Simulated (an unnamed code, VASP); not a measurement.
Two plane-wave programs on Cu6H

Contents of INCAR:

```
ALGO = Normal ; DIPOL = 0.5 0.5 0.282
EDIFF = 1E-7 ; ENCUT = 520
GGA = PE ; IDIPOL = 3
ISIF = 2 ; ISMEAR = 0
LASPH = True ; LCHARG = True
LDIPOL = True ; LELF = True
LREAL = False ; LVACPOTAV = True
LVHAR = True ; LWAVE = False
NBANDS = 80 ; NELM = 80
PREC = Accurate ; SIGMA = 0.1
```

The input KPOINTS:

```
k-points
0
Gamma
  5 5 1
```

POSCAR

```
Cu6H
1.0
    5.1332392722      0.0000000000      0.0000000000
    0.0000000000      5.1332392722      0.0000000000
    0.0000000000      0.0000000000     21.5289058579
Cu H
12 2
Direct
    0.2500000000      0.2500000000      0.1857967157
    0.2500000000      0.7500000000      0.1857967157
    0.7500000000      0.2500000000      0.1857967157
    0.7500000000      0.7500000000      0.1857967157
    0.0000000000      0.0000000000      0.2677566944
    0.0000000000      0.5000000000      0.2677566944
    0.5000000000      0.0000000000      0.2677566944
    0.5000000000      0.5000000000      0.2677566944
    0.2500000000      0.2500000000      0.3497114952
    0.2500000000      0.7500000000      0.3497114952
    0.7500000000      0.2500000000      0.3497114952
    0.7500000000      0.7500000000      0.3497114952
   -0.0081216128      1.0000000000      0.3706136257
    0.5081216128      1.0000000000      0.3706136257
```

Input for the unnamed code:

```yaml
crystal:
  lattice:
    - [5.1332392722, 0.0, 0.0]
    - [0.0, 5.1332392722, 0.0]
    - [0.0, 0.0, 21.5289058579]
  atoms:
    - { symbol: Cu, position: [0.25, 0.25, 0.1857967157] }
    - { symbol: Cu, position: [0.25, 0.75, 0.1857967157] }
    - { symbol: Cu, position: [0.75, 0.25, 0.1857967157] }
    - { symbol: Cu, position: [0.75, 0.75, 0.1857967157] }
    - { symbol: Cu, position: [0.0, 0.0, 0.2677566944] }
    - { symbol: Cu, position: [0.0, 0.5, 0.2677566944] }
    - { symbol: Cu, position: [0.5, 0.0, 0.2677566944] }
    - { symbol: Cu, position: [0.5, 0.5, 0.2677566944] }
    - { symbol: Cu, position: [0.25, 0.25, 0.3497114952] }
    - { symbol: Cu, position: [0.25, 0.75, 0.3497114952] }
    - { symbol: Cu, position: [0.75, 0.25, 0.3497114952] }
    - { symbol: Cu, position: [0.75, 0.75, 0.3497114952] }
    - { symbol: H, position: [-0.0081216128, 1.0, 0.3706136257] }
    - { symbol: H, position: [0.5081216128, 1.0, 0.3706136257] }
basis:
  ecutwfc: 420
kpoints:
  mp_grid: { grid: [5, 5, 1] }
hamiltonian:
  xc: pbe
scf:
  occupations: { method: gaussian, width: 0.1 }
output:
  forces: true
  eigenvalues: true
efield:
  axis: 3
  dipole_correction: true
  ramp_width: 0.04
```

Alike in both runs: task single point; functional PBE; k mesh 5 × 5 × 1; occupations gaussian, width 0.1 eV; no spin polarisation.

|  | VASP | unnamed code |
| --- | --- | --- |
| version | VASP 6.6.1 | unnamed code |
| potentials or method | VASP PAW PBE potentials, release 64 (Cu, H) | scalar-relativistic, plane waves, PAW |
| plane-wave cutoff (eV) | 520 | 420 |
| valence electrons in the cell | 134 | 230 |

```csv
,VASP,unnamed code,unnamed code less VASP
gap on the k mesh at the Fermi level (eV),none,none,-
rms of the force components (eV/Å),0.168,0.165,-0.0031
"work function, face that differs most (eV)",4.60,4.62,+0.018
```

Atom by atom the forces differ by 0.011 eV/Å (rms over components). A gap of «none» marks a metal or a gap that the smearing closes. VASP's potentials hold 134 valence electrons a cell and the unnamed code's 230, so a difference there can come from the potentials and not from the codes.

How long it took:

|  | unnamed code | VASP |
| --- | --- | --- |
| wall time | 17 s | not given |
| run on | 4 threads | 1 core |
| processor | Arm Neoverse V2 | Intel Xeon Platinum 8488C (Sapphire Rapids) |
| launch command | `dft run input.yaml --threads 4 --pin off --max-ram 12288MiB --backend cpu --events-out ev --progress --plain --runs-dir out` | `mpirun -np 1 vasp_std > vasp.out` |

Each run was timed once on a shared host, so it is rough. A run may also have computed things that aren't shown. The unnamed code was a development build. These times show the scale of the cost.
